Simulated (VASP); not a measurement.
A run of VASP 6.6.1 is set up as follows.

Contents of INCAR:

```
  PREC = Accurate
  ENCUT = 1340
  EDIFF = 1E-6
  ISMEAR = -1
  SIGMA = 0.05
  LREAL = F
  LASPH = T
  NELM = 200
  ALGO = Normal
  ISIF = 2
  LWAVE = F
  LCHARG = F
  ISPIN = 2
  MAGMOM = 1 1 0 0 0 0
  LORBIT = 11
  LMAXMIX = 4
  LDAU = T
  LDAUTYPE = 2
  LDAUL = 2 -1
  LDAUU = 6.3 0
  LDAUJ = 0 0
  LDAUPRINT = 1
  GGA = PE
  NBANDS = 37
  GGA_COMPAT = F
```

KPOINTS

```
regular mesh
0
Gamma
  5 5 7
```

POSCAR

```
TiO2
1.0
    4.6030000000      0.0000000000      0.0000000000
    0.0000000000      4.6030000000      0.0000000000
    0.0000000000      0.0000000000      2.9660000000
Ti O
2 4
Direct
    0.0000000000      0.0000000000      0.0000000000
    0.5000000000      0.5000000000      0.5000000000
    0.3045000000      0.3045000000      0.0000000000
    0.1955000000      0.8045000000      0.5000000000
    0.6955000000      0.6955000000      0.0000000000
    0.8045000000      0.1955000000      0.5000000000
```

Potentials or basis: VASP PAW PBE potentials, release 64 (Ti_sv, O_h).

The run is started by

```sh
$ cat potpaw_PBE.64/Ti_sv/POTCAR potpaw_PBE.64/O_h/POTCAR > POTCAR
$ mpirun -np 1 vasp_std > vasp.out
```

Q: What does it give for the largest force?

A: 0.200 eV/Å.

Q: What does it give for the band gap on the k mesh?

A: 2.69 eV (least direct gap 2.71 eV).

Q: What does it give for the pressure?

A: 15.5 GPa.

Stress tensor (GPa, compression positive):
```
13.33  0.00  0.00
 0.00 13.33  0.00
 0.00  0.00 19.92
```

Caveat: the stress differs along the axes, from 13 to 20 GPa. A k mesh can miss the band edges.

Timing: the PBE+U single point behind this (6 atoms in its input) took 4.3 min (wall time) on one MPI rank of Intel Xeon Platinum 8488C (Sapphire Rapids). The host was shared, so the time is rough.
